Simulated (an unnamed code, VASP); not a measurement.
KHfS2: VASP beside the unnamed code

```
CELL_PARAMETERS angstrom
3.64467 0.00000 0.00000
-1.82233 3.15637 0.00000
0.00000 0.00000 7.64949
ATOMIC_POSITIONS crystal
K 0.33333 0.66667 0.50000
Hf 0.00000 0.00000 0.00000
S 0.66667 0.33333 0.20285
S 0.66667 0.33333 0.79715
```

Alike in both runs: task relaxation of cell and atoms; functional PBE; k mesh 15 × 15 × 6; occupations gaussian, width 0.1 eV; no spin polarisation.

```csv
,VASP,unnamed code
version,VASP 6.6.1,unnamed code
potentials or method,"VASP PAW PBE potentials, release 64 (K_sv, Hf_pv, S)","scalar-relativistic, plane waves, PAW"
plane-wave cutoff (eV),600,420
valence electrons in the cell,31,47
```

|  | VASP | unnamed code | unnamed code less VASP |
| --- | --- | --- | --- |
| gap on the k mesh at the Fermi level, each at its own relaxed structure (eV) | none | none | - |
| relaxed volume (Å³/atom) | 21.99 | 22.05 | +0.061 |
| relaxed length of the cell vector where the two differ most in proportion (Å) | 3.637 | 3.644 | +0.0068 |

A gap of «none» marks a metal or a gap that the smearing closes. VASP's potentials hold 31 valence electrons a cell and the unnamed code's 47, so a difference there can come from the potentials and not from the codes.

Neither program's run includes spin-orbit coupling.

How long it took:

- unnamed code: 137 s of wall time on 1 thread of an Arm Neoverse V2, started by `dft run input.yaml --threads 1 --pin off --max-ram 2048MiB --backend cpu --events-out ev --progress --plain --runs-dir out`.

Each run was timed once on a host shared with other jobs, which can slow it. The unnamed code's time covers its whole relaxation, of 5 steps. The unnamed code was a development build.
